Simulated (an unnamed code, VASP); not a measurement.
# CaB6 in VASP and in the unnamed code

File INCAR:

```
SYSTEM = CaB6
PREC = Accurate ; ENCUT = 600
EDIFF = 1E-6 ; ISMEAR = 0
SIGMA = 0.1 ; LREAL = .FALSE.
LASPH = .TRUE. ; NELM = 60
ALGO = Normal ; ISIF = 3
LWAVE = .FALSE. ; LCHARG = .FALSE.
GGA = PE ; IBRION = 2
NSW = 90 ; EDIFFG = -0.04
```

The input KPOINTS:

```
Automatic mesh
0
G
  6 6 4
  0 0 0
```

Contents of POSCAR:

```
CaB6
1.0
    2.7476134106     -2.6132908391      0.0000000000
    2.7476134106      2.6132908391      0.0000000000
   -2.0568623428      0.0000000000      5.4314748879
Ca B
1 6
Direct
    0.3874393051      0.6125606949      0.0000000000
    0.2597678614      0.9716920286      0.3333333333
    0.0283079714      0.7402321386      0.6666666667
    0.1593437556      0.1593437556      0.0345921973
    0.8406562444      0.8406562444      0.9654078027
    0.9201395176      0.3599534941      0.0000000000
    0.6400465059      0.0798604824      0.0000000000
```

Input for the unnamed code:

```yaml
crystal:
  lattice:
    - [2.7476134106, -2.6132908391, 0.0]
    - [2.7476134106, 2.6132908391, 0.0]
    - [-2.0568623428, 0.0, 5.4314748879]
  atoms:
    - { symbol: Ca, position: [0.3874393051, 0.6125606949, 0.0] }
    - { symbol: B, position: [0.2597678614, 0.9716920286, 0.3333333333] }
    - { symbol: B, position: [0.0283079714, 0.7402321386, 0.6666666667] }
    - { symbol: B, position: [0.1593437556, 0.1593437556, 0.0345921973] }
    - { symbol: B, position: [0.8406562444, 0.8406562444, 0.9654078027] }
    - { symbol: B, position: [0.9201395176, 0.3599534941, 0.0] }
    - { symbol: B, position: [0.6400465059, 0.0798604824, 0.0] }
basis:
  ecutwfc: 420
kpoints:
  mp_grid: { grid: [6, 6, 4] }
hamiltonian:
  xc: pbe
scf:
  occupations: { method: gaussian, width: 0.1 }
  lower_state_search: "off"
output:
  forces: true
  stress: true
  eigenvalues: true
relax:
  adjacent_minimum: "off"
  f_tol: 0.04
  max_steps: 70
  cell: { stress_tol: 0.4 }
```

Alike in both runs: task relaxation of cell and atoms; functional PBE; k mesh 6 × 6 × 4; occupations gaussian, width 0.1 eV; no spin polarisation.

|  | VASP | unnamed code |
| --- | --- | --- |
| version | VASP 6.6.1 | unnamed code |
| potentials or method | VASP PAW PBE potentials, release 64 (Ca_sv, B), cutoff 600 eV | scalar-relativistic, plane waves, PAW |
| valence electrons in the cell | 28 | 28 |

The unnamed code gave:

| Item | Value |
| --- | --- |
| relaxed volume (Å³/atom) | 12.05 |
| relaxed cell length with the largest relative difference (Å) | 4.445 |

Problem. What did VASP give for the same quantities?

Solution. Relaxed volume (Å³/atom): 13.93; relaxed cell length with the largest relative difference (Å): 5.294.

Noted on VASP's run: the volume moved by over 15 %.

How long it took:

- unnamed code: 5.7 min of wall time on 1 thread of an Intel Xeon at 2.5 GHz (Skylake/Cascade Lake), started by `dft run input.yaml --threads 1 --pin off --max-ram 2560MiB --backend cpu --events-out ev --progress --plain --runs-dir out`.

Each time is that of a single run on a shared host, so it is rough. The unnamed code's time covers its whole relaxation, of 17 steps. The unnamed code was a development build. These times show the scale of the cost.
